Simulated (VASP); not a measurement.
# HfC (CsCl type) (Pm-3m) in VASP: a series of runs, part 2 of 2

VASP 6.6.1. The steps go on from the part before.

## Step 3: Single point, PBE

INCAR reads:

```
PREC     = Accurate       # precision mode
ENCUT    = 600            # plane-wave cutoff, eV
EDIFF    = 1E-6           # SCF threshold, eV
ISMEAR   = -1             # smearing method
SIGMA    = 0.08           # smearing width, eV
LREAL    = F              # projectors in reciprocal space
LASPH    = T              # aspherical terms in the spheres
NELM     = 120            # most SCF steps
ALGO     = Normal         # electronic algorithm
ISIF     = 2              # what is computed and relaxed
LWAVE    = F              # write WAVECAR
LCHARG   = F              # write CHGCAR
GGA      = PE             # functional
NBANDS   = 14             # bands
GGA_COMPAT= F
```

KPOINTS reads:

```
Automatic mesh
0
Gamma
  15 15 15
```

POSCAR reads:

```
HfC
1.0
    2.5297287383      0.0000000000      0.0000000000
    0.0000000000      2.5297287383      0.0000000000
    0.0000000000      0.0000000000      2.5297287383
Hf C
1 1
Direct
    0.0000000000      0.0000000000      0.0000000000
    0.5000000000      0.5000000000      0.5000000000
```

Potentials or basis: VASP PAW PBE potentials, release 64 (Hf_pv, C).

Command:

```console
$ cat potpaw_PBE.64/Hf_pv/POTCAR potpaw_PBE.64/C/POTCAR > POTCAR
$ mpirun -np 1 vasp_std > vasp.out
```

OUTCAR:

```text
PREC = Accurate
   ENCUT = 600
   EDIFF = 1E-6
   ISMEAR = -1
   LREAL = F
   LASPH = T
   NELM = 120
   ISIF = 2
   GGA = PE

 ion  position               nearest neighbor table
   1  0.000  0.000  0.000-   2 2.19   2 2.19   2 2.19   2 2.19   2 2.19   2 2.19   2 2.19   2 2.19

   2  0.500  0.500  0.500-   1 2.19   1 2.19   1 2.19   1 2.19   1 2.19   1 2.19   1 2.19   1 2.19

  LATTYP: Found a simple cubic cell.
 ALAT       =     2.5297287383

  Lattice vectors:

 A1 = (   2.5297287383,   0.0000000000,   0.0000000000)
 A2 = (   0.0000000000,   2.5297287383,   0.0000000000)
 A3 = (   0.0000000000,   0.0000000000,   2.5297287383)

Analysis of symmetry for initial positions (statically):
=====================================================================
 Subroutine PRICEL returns:
 Original cell was already a primitive cell.

 Routine SETGRP: Setting up the symmetry group for a
 simple cubic supercell.

 Subroutine GETGRP returns: Found 48 space group operations
 (whereof 48 operations were pure point group operations)
 out of a pool of 48 trial point group operations.

The static configuration has the point symmetry O_h .

Analysis of symmetry for dynamics (positions and initial velocities):
=====================================================================
 Subroutine PRICEL returns:
 Original cell was already a primitive cell.

 Routine SETGRP: Setting up the symmetry group for a
 simple cubic supercell.

 Subroutine GETGRP returns: Found 48 space group operations
 (whereof 48 operations were pure point group operations)
 out of a pool of 48 trial point group operations.

The dynamic configuration has the point symmetry O_h .

 Subroutine INISYM returns: Found 48 space group operations
 (whereof 48 operations are pure point group operations),
 and found     1 'primitive' translations

----------------------------------------------------------------------------------------

                                     Primitive cell

  volume of cell :      16.1891

  direct lattice vectors                    reciprocal lattice vectors
     2.529728738  0.000000000  0.000000000     0.395299300  0.000000000  0.000000000
     0.000000000  2.529728738  0.000000000     0.000000000  0.395299300  0.000000000
     0.000000000  0.000000000  2.529728738     0.000000000  0.000000000  0.395299300

  length of vectors
     2.529728738  2.529728738  2.529728738     0.395299300  0.395299300  0.395299300

  position of ions in fractional coordinates (direct lattice)
     0.000000000  0.000000000  0.000000000
     0.500000000  0.500000000  0.500000000

  ion indices of the primitive-cell ions
   primitive index   ion index
                 1           1
                 2           2

----------------------------------------------------------------------------------------

 KPOINTS: Automatic mesh

Automatic generation of k-mesh.
 Grid dimensions read from file:
 generate k-points for:   15   15   15

 Generating k-lattice:

  Cartesian coordinates                     Fractional coordinates (reciprocal lattice)
     0.026353287  0.000000000  0.000000000     0.066666667  0.000000000  0.000000000
     0.000000000  0.026353287  0.000000000     0.000000000  0.066666667  0.000000000
     0.000000000  0.000000000  0.026353287     0.000000000  0.000000000  0.066666667

  Length of vectors
[... 38 lines left out ...]
   number of dos      NEDOS =    301   number of ions     NIONS =      2
   total plane-waves  NPLWV =   8000
   dimension x,y,z NGX =    20 NGY =   20 NGZ =   20
   dimension x,y,z NGXF=    40 NGYF=   40 NGZF=   40
   ions per type =               1   1
   NGX,Y,Z   is equivalent  to a cutoff of  13.14, 13.14, 13.14 a.u.
   NGXF,Y,Z  is equivalent  to a cutoff of  26.29, 26.29, 26.29 a.u.
 SYSTEM =  unknown system
   PREC   = accura    normal or accurate (medium, high low for compatibility)
   ISTART =      0    job   : 0-new  1-cont  2-samecut
   ICHARG =      2    charge: 1-file 2-atom 10-const
   ISPIN  =      1    spin polarized calculation?
   LNONCOLLINEAR =      F non collinear calculations
   LSORBIT =      F    spin-orbit coupling
   LASPH  =      T    aspherical Exc in radial PAW
   ENCUT  =  600.0 eV  44.10 Ry    6.64 a.u.   5.05  5.05  5.05*2*pi/ulx,y,z
   NELM   =    120;   NELMIN=  2; NELMDL= -5     # of ELM steps
   EDIFF  = 0.1E-05   stopping-criterion for ELM
   LREAL  =      F    real-space projection
   EDIFFG = 0.1E-04   stopping-criterion for IOM
   NSW    =      0    number of steps for IOM
   IBRION =     -1    ionic relax: 0-MD 1-quasi-New 2-CG
   NFREE  =      0    steps in history (QN), initial steepest desc. (CG)
   ISIF   =      2    stress and relaxation
   ISYM   =      2    0-nonsym 1-usesym 2-fastsym
   POTIM  = 0.5000    time-step for ionic-motion
   TEBEG  =    0.0;   TEEND  =   0.0 temperature during run
   PSTRESS=    0.0 pullay stress
   NELECT =      14.0000    total number of electrons
   NUPDOWN=      -1.0000    fix difference up-down
   EMIN   =  10.00;   EMAX   =-10.00  energy-range for DOS
   EFERMI =   0.00;   METHOD = LEGACY
   ISMEAR =    -1;   SIGMA  =   0.08  broadening in eV -4-tet -1-fermi 0-gaus
   EFERMI_NEDOS =   21; number of points for ismear=-14 and -15
   IALGO  =     38    algorithm
   IMIX   =      4    mixing-type and parameters
     AMIX     =   0.40;   BMIX     =  1.00
     AMIX_MAG =   1.60;   BMIX_MAG =  1.00
  volume/ion in A,a.u.               =       8.09        54.62
  Fermi-wavevector in a.u.,A,eV,Ry     =   1.559709  2.947422 33.098783  2.432692
  Thomas-Fermi vector in A             =   2.663028
   LORBIT       =      0    0 simple, 1 ext, 2 COOP (PROOUT), +10 PAW based schemes
   GGA     = PE    functional components
   LHFCALC =     F    Hartree Fock is set to
   AEXX    =    0.0000 exact exchange contribution
   IVDW    =     0    specifies the selected vdW correction
   LEPSILON=     F    determine dielectric tensor
   LRPA    =     F    only Hartree local field effects (RPA)
 non-spin polarized calculation
  energy-cutoff  :      600.00
  volume of cell :       16.19
 maximum number of plane-waves:       553
   NGX = 11   NGY = 11   NGZ = 11

 number of electron      14.0000001 magnetization

 Free energy of the ion-electron system (eV)
  ---------------------------------------------------
  ext. energy  EPLUGINS =         0.00000000
  ---------------------------------------------------
  free energy    TOTEN  =       -14.99834244 eV

  energy without entropy =      -14.97009183  energy(sigma->0) =      -14.98421714

 E-fermi :  10.5246     XC(G=0): -14.7325

 val. band max:       10.4967170472   @ k =   0.4667   0.4000   0.0667
 cond. band min:      10.5264388503   @ k =   0.2000   0.0667   0.0000
 fundamental gap:      0.0297218031
 Fermi energy:        10.5245958248

 k-point     1 :       0.0000    0.0000    0.0000
  band No.  band energies     occupation
      1     -17.9855      2.00000
      2     -17.9855      2.00000
      3     -17.9855      2.00000
      4      -4.5552      2.00000
      5       6.9141      2.00000
      6       6.9141      2.00000
      7      12.4206      0.00000
      8      12.4206      0.00000
      9      12.4206      0.00000
     10      19.7871      0.00000
     11      19.7871      0.00000
     12      19.7871      0.00000
     13      24.7941      0.00000
     14      25.5708      0.00000
[... 377 lines left out ...]
      1     -20.4963      2.00000
      2     -18.9448      2.00000
      3     -17.5715      2.00000
      4      -0.6867      2.00000
      5       4.6579      2.00000
      6       8.2429      2.00000
      7       9.8817      1.99935
      8      10.5493      0.84687
      9      17.2029      0.00000
     10      17.3521      0.00000
     11      20.4150      0.00000
     12      21.9277      0.00000
     13      25.2487      0.00000
     14      26.0214      0.00000

 [... further k-points ...]

------------------------ aborting loop because EDIFF is reached ----------------------------------------

  FORCE on cell =-STRESS in cart. coord.  units (eV):
  Direction    XX          YY          ZZ          XY          YZ          ZX
  --------------------------------------------------------------------------------------
  -------------------------------------------------------------------------------------
  Total       18.9260103     18.9260103     18.9260103     -0.0000000     -0.0000000      0.0000000
  in kB     1873.0431866   1873.0431866   1873.0431866     -0.0000000     -0.0000000      0.0000000
  external PRESSURE =    1873.0431866 kB  Pullay stress =       0.0000000 kB

 VOLUME and BASIS-vectors are now :
 -----------------------------------------------------------------------------
  energy-cutoff  :      600.00
  volume of cell :       16.19
      direct lattice vectors                 reciprocal lattice vectors
     2.529728738  0.000000000  0.000000000     0.395299300  0.000000000  0.000000000
     0.000000000  2.529728738  0.000000000     0.000000000  0.395299300  0.000000000
     0.000000000  0.000000000  2.529728738     0.000000000  0.000000000  0.395299300

 POSITION                                       TOTAL-FORCE (eV/Angst)
 -----------------------------------------------------------------------------------
      0.00000      0.00000      0.00000         0.000000      0.000000      0.000000
      1.26486      1.26486      1.26486         0.000000      0.000000      0.000000
 -----------------------------------------------------------------------------------
    total drift:                                0.000000      0.000000      0.000000

  FREE ENERGIE OF THE ION-ELECTRON SYSTEM (eV)
  ---------------------------------------------------
  free  energy   TOTEN  =       -14.9983424404 eV

  energy  without entropy=      -14.9700918300  energy(sigma->0) =      -14.98421714
```

Wall time 18 s (1 thread of Intel Xeon 8481C, shared host); peak memory 0.15 GiB.

Results:

| Property | Result |
| --- | --- |
| Free energy | -14.9983 eV |
| Pressure | 187.3 GPa |
| Band gap on the k mesh | zero (bands 7 and 8 overlap by 3.61 eV) |

Levels at points of the mesh, in eV from the Fermi level:
| k point | band 4 | band 5 | band 6 | band 7 | band 8 | band 9 | band 10 | band 11 |
| --- | --- | --- | --- | --- | --- | --- | --- | --- |
| (0.00, 0.00, 0.00) | -15.08 | -3.61 | -3.61 | 1.90 | 1.90 | 1.90 | 9.26 | 9.26 |

Caveat: the cell stands under pressure; spin-orbit coupling is left out, which moves the levels of the heavy elements.

The gap in the log of VASP goes by the Fermi energy; the results here count the filled bands.